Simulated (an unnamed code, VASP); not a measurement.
**MgSe: VASP beside the unnamed code**

Contents of INCAR:

```
SYSTEM = MgSe
ALGO = Normal
EDIFF = 1E-6
ENCUT = 600
GGA = PE
GGA_COMPAT = .FALSE.
ISIF = 2
ISMEAR = -1
LASPH = .TRUE.
LCHARG = .FALSE.
LREAL = .FALSE.
LWAVE = .FALSE.
NBANDS = 16
NELM = 120
PREC = Accurate
SIGMA = 0.01
```

KPOINTS

```
k-points
0
G
  7 7 4
  0 0 0
```

File POSCAR:

```
MgSe
1.0
    4.2214672133      0.0000000000      0.0000000000
   -2.1107336067      3.6558978480      0.0000000000
    0.0000000000      0.0000000000      6.6122162951
Mg Se
2 2
Direct
    0.6666666667      0.3333333333      0.4983122400
    0.3333333333      0.6666666667      0.9983122400
    0.6666666667      0.3333333333      0.8766877600
    0.3333333333      0.6666666667      0.3766877600
```

Input for the unnamed code:

```yaml
crystal:
  lattice:
    - [4.2214672133, 0.0, 0.0]
    - [-2.1107336067, 3.655897848, 0.0]
    - [0.0, 0.0, 6.6122162951]
  atoms:
    - { symbol: Mg, position: [0.6666666667, 0.3333333333, 0.49831224] }
    - { symbol: Mg, position: [0.3333333333, 0.6666666667, 0.99831224] }
    - { symbol: Se, position: [0.6666666667, 0.3333333333, 0.87668776] }
    - { symbol: Se, position: [0.3333333333, 0.6666666667, 0.37668776] }
kpoints:
  mp_grid: { grid: [7, 7, 4] }
  band_path:
    path:
      - [0.0, 0.0, 0.0]
      - [0.5, 0.0, 0.0]
      - [0.3333333333, 0.3333333333, 0.0]
      - [0.0, 0.0, 0.0]
      - [0.0, 0.0, 0.5]
      - [0.5, 0.0, 0.5]
      - [0.3333333333, 0.3333333333, 0.5]
      - [0.0, 0.0, 0.5]
      - [0.5, 0.0, 0.5]
    npoints: 5
scf:
  occupations: { method: fermi_dirac, width: 0.01 }
hamiltonian:
  xc: pbe
  pseudopotentials: { kind: all_electron, lapw: { basis_error: 0.0005 } }
output:
  forces: true
  stress: true
  eigenvalues: true
```

Change from the starting cell: zz strain of -3 %.

Alike in both runs: task single point; functional PBE; k mesh 7 × 7 × 4; occupations fermi-dirac, width 0.01 eV; no spin polarisation.

```csv
,VASP,unnamed code
version,VASP 6.6.1,unnamed code
potentials or method,"VASP PAW PBE potentials, release 64 (Mg, Se), cutoff 600 eV","all-electron LAPW, scalar-relativistic"
```

VASP gave:

| Item | Value |
| --- | --- |
| gap on the k mesh at the Fermi level (eV) | 2.74 |
| pressure (GPa) | 2.7 |
| traceless stress, the component that is largest in VASP (GPa) | 1.97 |
| rms of the force components (eV/Å) | 0.162 |

**Question.** What did the unnamed code give for the same quantities?

**Answer.** gap on the k mesh at the Fermi level (eV): 2.74; pressure (GPa): 2.8; traceless stress, the component that is largest in VASP (GPa): 1.96; rms of the force components (eV/Å): 0.162.

Atom by atom the forces differ by 0.000 eV/Å (rms over components). The unnamed code ran all-electron here, and VASP with PAW potentials.

Run times:

|  | VASP | unnamed code |
| --- | --- | --- |
| wall time | not given | 66 s |
| run on | 1 core | 1 thread |
| processor | Intel Xeon 8259CL | Arm Neoverse V1 |
| launch command | `mpirun -np 1 vasp_std > vasp.out` | `dft run input.yaml --threads 1 --pin off --max-ram 6144MiB --backend cpu --events-out ev --progress --plain --runs-dir out` |

Each run was timed once on a shared host, so it is rough. A time includes anything else that the run computed. The unnamed code was a development build.
